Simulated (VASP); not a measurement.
Crystal: Be6S.

```
CELL_PARAMETERS angstrom
-2.64936 2.64936 2.64936
2.64936 -2.64936 2.64936
2.64936 2.64936 -2.64936
ATOMIC_POSITIONS crystal
Be 0.50000 0.25000 0.75000
Be 0.50000 0.75000 0.25000
Be 0.75000 0.50000 0.25000
Be 0.25000 0.50000 0.75000
Be 0.25000 0.75000 0.50000
Be 0.75000 0.25000 0.50000
S 0.00000 0.00000 0.00000
```

The cell was generated, and may not be a known phase.

```yaml
Program: VASP 6.6.1
Task: relaxation of cell and atoms
Functional: PBE
Potentials_or_basis: VASP PAW PBE potentials, release 64 (Be, S)
Cutoff: 600 eV
k_mesh: 4 × 4 × 4
Occupations: gaussian, width 0.2 eV
Spin: no spin polarisation
```

At the start: pressure 22.5 GPa; volume 10.63 Å³/atom.

Q: Where does the relaxation end?

A: Over 4 steps the energy falls by 206.2 meV/atom and the volume is 14.35 Å³/atom (+35.0 %); space group Im-3m (No. 229, to 0.1 Å) before and after.

The path:
| step | energy change (eV) | largest force (eV/Å) | pressure (GPa) | volume (Å³) |
| --- | --- | --- | --- | --- |
| 1 | 0.0000 | 0.0000 | 22.49 | 74.38 |
| 2 | -1.3310 | 0.0000 | 4.62 | 91.63 |
| 3 | -1.4211 | 0.0000 | -1.66 | 104.19 |
| 4 | -1.4433 | 0.0000 | -0.17 | 100.43 |

Final structure:
```yaml
crystal:
  lattice:
    - [-2.92817, 2.92817, 2.92817]
    - [2.92817, -2.92817, 2.92817]
    - [2.92817, 2.92817, -2.92817]
  atoms:
    - { symbol: Be, position: [0.50000, 0.25000, 0.75000] }
    - { symbol: Be, position: [0.50000, 0.75000, 0.25000] }
    - { symbol: Be, position: [0.75000, 0.50000, 0.25000] }
    - { symbol: Be, position: [0.25000, 0.50000, 0.75000] }
    - { symbol: Be, position: [0.25000, 0.75000, 0.50000] }
    - { symbol: Be, position: [0.75000, 0.25000, 0.50000] }
    - { symbol: S, position: [0.00000, 0.00000, 0.00000] }
```

Caveat: the k points lie up to 0.38 Å⁻¹ apart in the final cell; the volume moved by over 15 % at a fixed basis, so the end points are rough; the highest band is partly filled, so the run has too few bands.

Timing: the PBE cell relaxation behind this (7 atoms in its input) needed 59 s on one MPI rank of Intel Xeon 8481C. Command: `mpirun -np 1 vasp_std > vasp.out`. The host was shared with other jobs, which can slow a run.
